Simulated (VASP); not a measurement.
A run of VASP 6.6.1 is set up as follows.

INCAR

```
SYSTEM = Cu
PREC     = Accurate       ! precision mode
ENCUT    = 820            ! plane-wave cutoff, eV
EDIFF    = 1E-6           ! SCF threshold, eV
ISMEAR   = -1             ! smearing method
SIGMA    = 0.05           ! smearing width, eV
LREAL    = .FALSE.        ! projectors in reciprocal space
LASPH    = .TRUE.         ! aspherical terms in the spheres
NELM     = 120            ! most SCF steps
ALGO     = Normal         ! electronic algorithm
ISIF     = 2              ! what is computed and relaxed
LWAVE    = .FALSE.        ! write WAVECAR
LCHARG   = .FALSE.        ! write CHGCAR
NBANDS   = 46             ! bands
GGA_COMPAT= .FALSE.
```

KPOINTS

```
regular mesh
0
G
  12 12 4
  0 0 0
```

File POSCAR:

```
Cu
1.0
    2.5307640267      0.0000000000      0.0000000000
   -1.2653820134      2.1917059381      0.0000000000
    0.0000000000      0.0000000000      8.2618150800
Cu
4
Direct
    0.6666666667      0.3333333333      0.7500000000
    0.0000000000      0.0000000000      0.5000000000
    0.3333333333      0.6666666667      0.2500000000
    0.0000000000      0.0000000000      0.0000000000
```

Potentials or basis: VASP PAW LDA potentials, release 64 (Cu_sv_GW).

The run is started by

```console
$ cat potpaw_LDA.64/Cu_sv_GW/POTCAR > POTCAR
$ mpirun -np 1 vasp_std > vasp.out
```

Problem. Estimate the band gap on the k mesh.

Solution. Zero (bands 38 and 39 overlap by 5.24 eV).

Problem. Predict the pressure.

Solution. -9.7 GPa.

Stress tensor (GPa, compression positive):
```
 -9.57   0.00   0.00
  0.00  -9.57   0.00
  0.00   0.00 -10.09
```

Caveat: the cell stands under tension.

The LDA single point behind this (4 atoms in its input) took 6.3 min (wall time) on one MPI rank of Intel Xeon Platinum 8259CL (Skylake/Cascade Lake). The host was shared with other jobs, which can slow a run.
